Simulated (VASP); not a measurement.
Write the native input for VASP 6.6.1 that does the following.

| Quantity | Value |
| --- | --- |
| Task | single point |
| Functional | PBE |
| Potentials or basis | VASP PAW PBE potentials, release 64 (Hf_pv, N, H) |
| Cutoff | 520 eV |
| k mesh | 4 × 4 × 4 |
| Occupations | methfessel-paxton, width 0.1 eV |
| Spin | no spin polarisation |
| Dipole correction | no |
| Further INCAR settings | LREAL = Auto; ALGO = Normal; EDIFF = 1e-06; NBANDS = 74 |

The structure of Hf8HN8 (a cell with a defect) lies in POSCAR:

```
Hf8HN8
1.0
    0.0000000000      4.5478633500      4.5478633500
    4.5478633500      0.0000000000      4.5478633500
    4.5478633500      4.5478633500      0.0000000000
Hf N H
8 8 1
Direct
    0.0004727495     -0.0010767694     -0.0054482728
    0.0004820945     -0.0010975484      0.5053583019
    0.0017685228      0.5003202218     -0.0013445875
    0.0024795160      0.5014619667      0.4977202096
    0.4997160920      0.0012829101     -0.0008158776
    0.5024164809      0.0010911717      0.4979616417
    0.5027557611      0.5026829797     -0.0063303353
    0.5027679647      0.5026030520      0.5002335877
    0.2549459847      0.2543984748      0.2475244776
    0.2548907939      0.2544057310      0.7425452878
    0.2758695465      0.7148840565      0.2542930407
    0.2508085473      0.7501700771      0.7491522365
    0.7165043778      0.2750790654      0.2538440387
    0.7511536159      0.2494659388      0.7493716802
    0.7511680183      0.7503911700      0.2470723972
    0.7512070476      0.7503758881      0.7507193460
    0.0665572988      0.0631708734      0.1847536822
```

The input as run:

INCAR

```
SYSTEM = Hf8HN8
PREC = Accurate
ENCUT = 520
EDIFF = 1E-6
ISMEAR = 1
SIGMA = 0.1
LREAL = Auto
LASPH = .TRUE.
NELM = 80
ALGO = Normal
ISIF = 2
LWAVE = .FALSE.
LCHARG = .FALSE.
GGA = PE
NBANDS = 74
```

KPOINTS

```
regular mesh
0
G
  4 4 4
  0 0 0
```

Potentials or basis: VASP PAW PBE potentials, release 64 (Hf_pv, N, H).

Run with:

```console
$ cat potpaw_PBE.64/Hf_pv/POTCAR potpaw_PBE.64/N/POTCAR potpaw_PBE.64/H/POTCAR > POTCAR
$ mpirun -np 1 vasp_std > vasp.out
```

Results of the run:

* Pressure: 3.5 GPa
* Largest force: 1.732 eV/Å
* Band gap on the k mesh: zero (an odd number of electrons rules out a gap without spin polarisation)

Caveat: spin-orbit coupling is left out, which moves the levels of the heavy elements.

Wall time 7.9 min on 1 thread of Intel(R) Xeon(R) 6975P-C (Granite Rapids), with other jobs on the host, peak memory 0.52 GiB.
